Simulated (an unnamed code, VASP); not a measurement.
BaF2: VASP beside the unnamed code

Contents of INCAR:

```
ALGO = Normal
EDIFF = 1E-6
ENCUT = 1350
GGA = CA
GGA_COMPAT = False
ISIF = 2
ISMEAR = 0
LASPH = True
LCHARG = False
LREAL = False
LWAVE = False
NBANDS = 19
NELM = 120
PREC = Accurate
SIGMA = 0.02
```

The input KPOINTS:

```
k-points
0
Gamma
  6 6 6
```

File POSCAR:

```
BaF2
1.0
    0.0000000000      3.0024604260      3.0024604260
    3.0024604260      0.0000000000      3.0024604260
    3.0024604260      3.0024604260      0.0000000000
Ba F
1 2
Direct
    0.0000000000      0.0000000000      0.0000000000
    0.2500000000      0.2500000000      0.2500000000
    0.7500000000      0.7500000000      0.7500000000
```

Input for the unnamed code:

```yaml
crystal:
  lattice:
    - [0.0, 3.002460426, 3.002460426]
    - [3.002460426, 0.0, 3.002460426]
    - [3.002460426, 3.002460426, 0.0]
  atoms:
    - { symbol: Ba, position: [0.0, 0.0, 0.0] }
    - { symbol: F, position: [0.25, 0.25, 0.25] }
    - { symbol: F, position: [0.75, 0.75, 0.75] }
basis:
  ecutwfc: 420
kpoints:
  mp_grid: { grid: [6, 6, 6] }
hamiltonian:
  xc: lda
scf:
  occupations: { method: gaussian, width: 0.02 }
output:
  forces: true
  stress: true
  eigenvalues: true
```

Alike in both runs: task single point; functional LDA; k mesh 6 × 6 × 6; occupations gaussian, width 0.02 eV; no spin polarisation.

|  | VASP | unnamed code |
| --- | --- | --- |
| version | VASP 6.6.1 | unnamed code |
| potentials or method | VASP PAW LDA potentials, release 64 (Ba_sv, F_h) | scalar-relativistic, plane waves, PAW |
| plane-wave cutoff (eV) | 1350 | 420 |
| valence electrons in the cell | 24 | 24 |

```csv
,VASP,unnamed code,unnamed code less VASP
gap on the k mesh at the Fermi level (eV),6.81,6.89,+0.076
least direct gap on the mesh (eV),6.93,7.03,+0.098
pressure (GPa),3.2,1.5,-1.67
```

LDA's correlation is that of Perdew and Zunger in VASP and of Perdew and Wang (1992) in the unnamed code.

Spin-orbit coupling is off throughout.

Time and hardware:

|  | VASP | unnamed code |
| --- | --- | --- |
| wall time | not given | 2.7 s |
| run on | 1 core | 1 thread |
| processor | Intel Xeon Platinum 8259CL (Skylake/Cascade Lake) | not recorded |
| launch command | `mpirun -np 1 vasp_std > vasp.out` | `dft run input.yaml --threads 1 --pin off --max-ram 1331MiB --backend cpu --events-out ev --progress --plain --runs-dir out` |

Each time is that of a single run on a shared host, so it is rough. A run may also have computed things that aren't shown. The unnamed code was a development build. These times show the scale of the cost.
